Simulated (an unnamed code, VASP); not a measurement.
**Zn7PdO8: VASP beside the unnamed code**

```
Pd Zn O
1.0
     6.49880    0.00000    0.00000
    -3.24940    5.62813    0.00000
     0.00000    0.00000    5.20380
Pd Zn O
1 7 8
Direct
  0.16667 0.33333 0.00551
  0.16257 0.83128 0.00218
  0.66872 0.33743 0.00218
  0.66872 0.83128 0.00218
  0.33641 0.16359 0.49875
  0.33641 0.67282 0.49875
  0.82718 0.16359 0.49875
  0.83333 0.66667 0.50054
  0.16667 0.33333 0.41018
  0.16451 0.83225 0.37936
  0.66775 0.33549 0.37936
  0.66775 0.83225 0.37936
  0.34677 0.15323 0.87342
  0.34677 0.69353 0.87342
  0.80647 0.15323 0.87342
  0.83333 0.66667 0.87948
```

Alike in both runs: task single point; functional PBEsol; k mesh 3 × 3 × 3; occupations gaussian, width 0.05 eV; collinear spin; Hubbard terms Pd d U = 2.0 eV.

|  | VASP | unnamed code |
| --- | --- | --- |
| version | VASP 6.6.1 | unnamed code |
| potentials or method | VASP PAW PBE potentials, release 64 (Pd, Zn, O) | scalar-relativistic, plane waves, PAW |
| plane-wave cutoff (eV) | 520 | 420 |
| valence electrons in the cell | 142 | 150 |

|  | VASP | unnamed code | unnamed code less VASP |
| --- | --- | --- | --- |
| gap on the k mesh at the Fermi level (eV) | none | none | - |
| pressure (GPa) | 3.3 | 2.8 | -0.55 |
| traceless stress, the component that is largest in VASP (GPa) | 0.23 | 0.16 | -0.068 |
| rms of the force components (eV/Å) | 0.072 | 0.061 | -0.0107 |
| net moment per atom (μB) | 0.13 | 0.13 | 0.000 |
| size of the moment on the site where the two differ most (μB) | 1.23 | 1.00 | -0.224 |

VASP's potentials were made for PBE, not for PBEsol. Site moments also hang on the region over which each program counts them. The programs project onto different local orbitals, so the same U acts differently, and such runs can settle in different states. Atom by atom the forces differ by 0.084 eV/Å (rms over components). A gap of «none» marks a metal or a gap that the smearing closes. VASP's potentials hold 142 valence electrons a cell and the unnamed code's 150, so a difference there can come from the potentials and not from the codes. The unnamed code's warnings: filled band counts differ across k points, specified occupation not kept, symmetry narrowed by occupation matrices.

The k mesh is coarse, so the values compare programs but aren't converged.

How long it took:

|  | VASP | unnamed code |
| --- | --- | --- |
| wall time | not given | 71 s |
| run on | 1 MPI rank | 4 threads |
| processor | AMD EPYC 7R13 (Zen 3) | Arm Neoverse N1 |
| GPUs | 1 NVIDIA H100 GPU | none |
| launch command | `mpirun -np 1 vasp_std > vasp.out` | `dft run input.yaml --threads 4 --pin off --max-ram 8192MiB --backend cpu --events-out ev --progress --plain --runs-dir out` |

Each run was timed once on a host shared with other jobs, which can slow it. A time includes anything else that the run computed. The unnamed code was a development build. These times show the scale of the cost.
